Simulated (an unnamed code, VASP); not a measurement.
# BN in VASP and in the unnamed code

Contents of INCAR:

```
PREC = Accurate
ENCUT = 600
EDIFF = 1E-7
ISMEAR = 0
SIGMA = 0.02
LREAL = F
LASPH = T
NELM = 120
ALGO = Normal
ISIF = 3
LWAVE = F
LCHARG = F
IBRION = 2
NSW = 100
EDIFFG = -0.002
GGA_COMPAT = F
NELMIN = 4
```

The input KPOINTS:

```
Automatic mesh
0
Gamma
  12 12 6
```

POSCAR

```
BN
1.0
    2.5224740953      0.0000000000      0.0000000000
   -1.2612370476      2.1845266469      0.0000000000
    0.0000000000      0.0000000000      4.1751807468
B N
2 2
Direct
    0.6666666667      0.3333333333      0.9996955531
    0.3333333333      0.6666666667      0.4996955531
    0.6666666667      0.3333333333      0.6253044469
    0.3333333333      0.6666666667      0.1253044469
```

Input for the unnamed code:

```yaml
crystal:
  lattice:
    - [2.5224740953, 0.0, 0.0]
    - [-1.2612370476, 2.1845266469, 0.0]
    - [0.0, 0.0, 4.1751807468]
  atoms:
    - { symbol: B, position: [0.6666666667, 0.3333333333, 0.9996955531] }
    - { symbol: B, position: [0.3333333333, 0.6666666667, 0.4996955531] }
    - { symbol: "N", position: [0.6666666667, 0.3333333333, 0.6253044469] }
    - { symbol: "N", position: [0.3333333333, 0.6666666667, 0.1253044469] }
basis:
  ecutwfc: 420
kpoints:
  mp_grid: { grid: [12, 12, 6] }
hamiltonian:
  xc: lda
  pseudopotentials: { kind: paw, paw: { folder: soft_1 } }
scf:
  occupations: { method: gaussian, width: 0.02 }
output:
  forces: true
  stress: true
  eigenvalues: true
relax:
  adjacent_minimum: "off"
  f_tol: 0.002
  max_steps: 80
  cell: { stress_tol: 0.02 }
```

Alike in both runs: task relaxation of cell and atoms; functional LDA; k mesh 12 × 12 × 6; occupations gaussian, width 0.02 eV; no spin polarisation.

|  | VASP | unnamed code |
| --- | --- | --- |
| version | VASP 6.6.1 | unnamed code |
| potentials or method | VASP PAW LDA potentials, release 64 (B, N), cutoff 600 eV | scalar-relativistic, plane waves, PAW |
| valence electrons in the cell | 16 | 16 |

```tsv
	VASP	unnamed code	unnamed code less VASP
gap on the k mesh at the Fermi level, each at its own relaxed structure (eV)	4.91	4.92	+0.018
relaxed volume (Å³/atom)	5.77	5.75	-0.014
relaxed cell length with the largest relative difference (Å)	2.525	2.523	-0.0020
```

LDA's correlation is that of Perdew and Zunger in VASP and of Perdew and Wang (1992) in the unnamed code.

Time and hardware:

- unnamed code: 5.6 s of wall time on 2 threads of an Intel Xeon Platinum 8259CL (Skylake/Cascade Lake), started by `dft run input.yaml --threads 2 --pin off --max-ram 5120MiB --backend cpu --events-out ev --progress --plain --runs-dir out`.

Each time is that of a single run on a shared host, so it is rough. The unnamed code's time covers its whole relaxation, of 4 steps. The unnamed code was a development build.
